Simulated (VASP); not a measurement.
Wanted: the native input for a VASP 6.6.1 run.

```yaml
Task: single point
Functional: LDA
Potentials_or_basis: VASP PAW LDA potentials, release 64 (Cu)
Cutoff: 520 eV
k_mesh: 16 × 16 × 1
Occupations: gaussian, width 0.05 eV
Spin: no spin polarisation
Dipole_correction: yes
Further_INCAR_settings: ALGO = Normal; EDIFF = 1e-06; NBANDS = 96; NELMDL = -8
```

The structure of Cu lies in POSCAR:

```
Cu
1.0
    2.5560000000      0.0000000000      0.0000000000
   -1.2780000000      2.2135609321      0.0000000000
    0.0000000000      0.0000000000     45.2180000000
Cu
15
Direct
    0.0000000000      0.0000000000      0.1769206953
    0.3333333333      0.6666666667      0.2230748817
    0.6666666667      0.3333333333      0.2692290681
    0.0000000000      0.0000000000      0.3153832545
    0.3333333333      0.6666666667      0.3615374408
    0.6666666667      0.3333333333      0.4076916272
    0.0000000000      0.0000000000      0.4538458136
    0.3333333333      0.6666666667      0.5000000000
    0.6666666667      0.3333333333      0.5461541864
    0.0000000000      0.0000000000      0.5923083728
    0.3333333333      0.6666666667      0.6384625592
    0.6666666667      0.3333333333      0.6846167455
    0.0000000000      0.0000000000      0.7307709319
    0.3333333333      0.6666666667      0.7769251183
    0.6666666667      0.3333333333      0.8230793047
```

These files were run (other wordings do the same):

INCAR

```
ALGO = Normal ; DIPOL = 0.5 0.5 0.500
EDIFF = 1E-6 ; ENCUT = 520
GGA = CA ; GGA_COMPAT = F
IDIPOL = 3 ; ISIF = 2
ISMEAR = 0 ; LASPH = T
LCHARG = F ; LDIPOL = T
LREAL = F ; LWAVE = F
NBANDS = 96 ; NELM = 120
NELMDL = -8 ; PREC = Accurate
SIGMA = 0.05
```

KPOINTS

```
k-points
0
Gamma
  16 16 1
```

Potentials or basis: VASP PAW LDA potentials, release 64 (Cu).

Command:

```bash
$ cat potpaw_LDA.64/Cu/POTCAR > POTCAR
$ mpirun -np 1 vasp_std > vasp.out
```

It gave:

```yaml
Largest_force: 0.481 eV/Å
Band_gap_on_the_k_mesh: zero (an odd number of electrons rules out a gap without spin polarisation)
```

Wall time 17 min on 1 thread of AMD EPYC 9R45 96-Core Processor (Zen 5), with other jobs on the host, peak memory 0.56 GiB.
